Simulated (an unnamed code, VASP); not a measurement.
**ZnS in VASP and in the unnamed code**

```
Zn S
1.0
     3.86661    0.00000    0.00000
     0.00000    3.86661    0.00000
     0.00000    0.00000   30.00000
Zn S
2 2
Direct
  0.00000 0.00000 0.50000
  0.50000 0.50000 0.50000
  0.00000 0.50000 0.54534
  0.50000 0.00000 0.45466
```

Change from the starting cell: biaxial strain -0.020, atoms relaxed.

Alike in both runs: task relaxation of the atoms; functional PBE; dispersion D3(BJ); k mesh 6 × 6 × 1; occupations gaussian, width 0.02 eV; no spin polarisation.

```csv
,VASP,unnamed code
version,VASP 6.6.1,unnamed code
potentials or method,"VASP PAW PBE potentials, release 64 (Zn, S), cutoff 450 eV","scalar-relativistic, plane waves, PAW"
valence electrons in the cell,36,36
```

```csv
,VASP,unnamed code,unnamed code less VASP
"gap on the k mesh at the Fermi level, each at its own relaxed structure (eV)",3.14,3.12,-0.018
```

The unnamed code's warnings: stress scf threshold loose.

How long it took:

- unnamed code: 17 s of wall time on 2 threads of an Arm Neoverse V2, started by `dft run input.yaml --threads 2 --pin off --max-ram 5120MiB --backend cpu --events-out ev --progress --plain --runs-dir out`.

Each run was timed once on a shared host, so it is rough. The unnamed code's time covers its whole relaxation, of 4 steps. The unnamed code was a development build. These times show the scale of the cost.
